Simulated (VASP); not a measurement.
Runs of VASP 6.6.1 on SrTe. Symmetry: Fm-3m, No. 225, cubic system. Conventional cell: a = 6.706 Å, b = 6.706 Å, c = 6.706 Å, α = 90.00°, β = 90.00°, γ = 90.00°. Sr (site symmetry m-3m) has 6 Te at 3.35 Å within 4.4 Å. Within 4.4 Å of Te (site symmetry m-3m) lie 6 Sr at 3.35 Å. 

| level | k mesh | cutoff (eV) | smearing | grid for exact exchange (PRECFOCK) | share of exact exchange | screening parameter | gap on the mesh (eV) | pressure (GPa) |
| --- | --- | --- | --- | --- | --- | --- | --- | --- |
| PBE | 4 × 4 × 4 | 500 | methfessel-paxton 0.001 eV | - | - | - | 1.74 | 0.4 |
| PBE-based screened hybrid with 15 % exact exchange | 4 × 4 × 4 | 400 | gaussian 0.01 eV | Normal | 0.15 | 0.1 1/Å | (a) | (b) |
| PBE | 4 × 4 × 4 | 500 | fermi-dirac 0.001 eV | - | - | - | 1.74 | 0.4 |
| PBE-based global hybrid with 40 % exact exchange | 4 × 4 × 4 | 400 | gaussian 0.01 eV | Normal | 0.4 | - | 4.09 | -0.6 |
| PBE | 4 × 4 × 4 | 500 | methfessel-paxton 0.2 eV | - | - | - | 1.74 | 0.4 |
| HSE06 | 4 × 4 × 4 | 400 | gaussian 0.01 eV | Normal | 0.25 | 0.2079 1/Å | 2.49 | -0.2 |
| PBE | 2 × 2 × 2 | 500 | gaussian 0.01 eV | - | - | - | 1.60 | 2.4 |
| PBE | 4 × 4 × 4 | 500 | methfessel-paxton 0.05 eV | - | - | - | 1.74 | 0.4 |

Alike in all rows: task single point; potentials or basis VASP PAW PBE potentials, release 64 (Sr_sv, Te); no spin polarisation; cell as given.

Question: Fill in the values left out.

Answer: (a) 2.36; (b) 0.0.

Caveats: some runs use coarse meshes; spin-orbit coupling is left out, which moves the levels of the heavy elements; the PAW data sets were made with another functional, which shifts forces and pressure a little (at least some runs).

A k mesh can miss the band edges, and the runs leave out spin-orbit coupling on Sr, Te.

Timing: 7 timed runs behind this (inputs of 2 atoms) needed 8.2 s to 4.1 min of wall time each (median 9.6 s), on one MPI rank of Intel Xeon Platinum 8488C (Sapphire Rapids). Among them: PBE single point (4 runs), 8.2 to 9.6 s each; HSE06 single point, 3.5 min. Launch command: `mpirun -np 1 vasp_std > vasp.out`. The times give a sense of scale, and aren't a controlled comparison. The hosts were shared with other jobs.
